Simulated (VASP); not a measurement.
# MoW14 (a cell with a defect): relaxation of the atoms with PBE

The system is MoW14 (a cell with a defect).

```
Mo W
1.0
     6.32000    0.00000    0.00000
     0.00000    6.32000    0.00000
     0.00000    0.00000    6.32000
Mo W
1 14
Direct
  0.25000 0.75000 0.75000
  0.50000 0.00000 0.00000
  0.00000 0.50000 0.00000
  0.00000 0.00000 0.50000
  0.25000 0.25000 0.25000
  0.50000 0.50000 0.00000
  0.50000 0.00000 0.50000
  0.75000 0.25000 0.25000
  0.00000 0.50000 0.50000
  0.25000 0.75000 0.25000
  0.25000 0.25000 0.75000
  0.50000 0.50000 0.50000
  0.75000 0.75000 0.25000
  0.75000 0.25000 0.75000
  0.75000 0.75000 0.75000
```

```
Program                : VASP 6.6.1
Task                   : relaxation of the atoms
Functional             : PBE
Potentials or basis    : VASP PAW PBE potentials, release 64 (Mo_sv, W_sv)
Cutoff                 : 520 eV
k mesh                 : 3 × 3 × 3
Occupations            : gaussian, width 0.1 eV
Spin                   : no spin polarisation
Dipole correction      : no
Further INCAR settings : LREAL = Auto; ALGO = Normal; EDIFF = 1e-06; IBRION = 2; EDIFFG = -0.03; NSW = 80
```

```
Energy gained by relaxing    : 4.1 meV/atom
Ionic steps                  : 4
Pressure after relaxing      : -0.4 GPa
Largest force after relaxing : 0.015 eV/Å
```

Forces in eV/Å, atoms in the order of the input:
```
Mo  -0.008  0.008  0.008
W   -0.002 -0.005 -0.005
W    0.005  0.002 -0.005
W    0.005 -0.005  0.002
W   -0.008 -0.006 -0.006
W    0.000  0.000 -0.005
W    0.000 -0.005  0.000
W   -0.006  0.006  0.006
W    0.005  0.000  0.000
W    0.007 -0.007  0.010
W    0.007  0.010 -0.007
W   -0.008  0.008  0.008
W    0.006  0.008 -0.006
W    0.006 -0.006  0.008
W   -0.010 -0.007 -0.007
```

Stress tensor (GPa, compression positive):
```
-0.41 -0.06 -0.06
-0.06 -0.41  0.06
-0.06  0.06 -0.41
```

The path:
```
step  energy change (eV)  largest force (eV/Å)  pressure (GPa)
   1              0.0000                0.5928            0.36
   2             -0.0612                0.0379           -0.41
   3             -0.0612                0.0395           -0.40
   4             -0.0614                0.0148           -0.41
```

Final structure:
```xyz
15
Lattice="6.3200 0.0000 0.0000 0.0000 6.3200 0.0000 0.0000 0.0000 6.3200" Properties=species:S:1:pos:R:3 pbc="T T T"
Mo    1.5645    4.7555    4.7555
W     3.1593    6.3182    6.3182
W     0.0018    3.1607    6.3182
W     0.0018    6.3182    3.1607
W     1.5638    1.5628    1.5628
W     3.1586    3.1614    0.0002
W     3.1586    0.0002    3.1614
W     4.7549    1.5651    1.5651
W     6.3198    3.1614    3.1614
W     1.5652    4.7548    1.5654
W     1.5652    1.5654    4.7548
W     3.1575    3.1625    3.1625
W     4.7572    4.7562    1.5628
W     4.7572    1.5628    4.7562
W     4.7546    4.7548    4.7548
```

Levels at points of the mesh, in eV from the Fermi level:
```tsv
k point	band 102	band 103	band 104	band 105	band 106	band 107	band 108	band 109
(0.00, 0.00, 0.00)	-0.12	-0.11	-0.05	-0.05	1.07	1.07	1.08	1.14
```

Run time: 3.2 min on 4 MPI ranks on Intel(R) Xeon(R) 6975P-C (Granite Rapids) (shared host), peak memory 0.42 GiB a rank.

Caveat: spin-orbit coupling is left out, which moves the levels of the heavy elements.
